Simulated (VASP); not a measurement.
Here is a VASP 6.6.1 calculation.

The input INCAR:

```
  PREC = Accurate
  ENCUT = 520
  EDIFF = 1E-6
  ISMEAR = 0
  SIGMA = 0.15
  LREAL = F
  LASPH = T
  NELM = 80
  ALGO = Normal
  ISIF = 2
  LWAVE = F
  LCHARG = F
  GGA = PE
  NBANDS = 14
```

Contents of KPOINTS:

```
regular mesh
0
Gamma
  18 18 10
```

File POSCAR:

```
Re
1.0
    2.7748241524      0.0000000000      0.0000000000
   -1.3874120762      2.4030682070      0.0000000000
    0.0000000000      0.0000000000      4.3049000000
Re
2
Direct
    0.3333333333      0.6666666667      0.2500000000
    0.6666666667      0.3333333333      0.7500000000
```

Potentials or basis: VASP PAW PBE potentials, release 64 (Re).

The run is started by

```sh
$ cat potpaw_PBE.64/Re/POTCAR > POTCAR
$ mpirun -np 1 vasp_std > vasp.out
```

Predict the band gap on the k mesh.

zero (bands 7 and 8 overlap by 3.50 eV).

Estimate the pressure.

16.8 GPa.

Stress tensor (GPa, compression positive):
```
10.57  0.00  0.00
 0.00 10.57  0.00
 0.00  0.00 29.31
```

Caveat: the stress differs along the axes, from 11 to 29 GPa; spin-orbit coupling is left out, which moves the levels of the heavy elements.

Run time: the PBE single point behind this (2 atoms in its input) needed 28 s (wall time) on one MPI rank of Intel Xeon 6975P-C (Granite Rapids). The host was shared, so the time is rough.
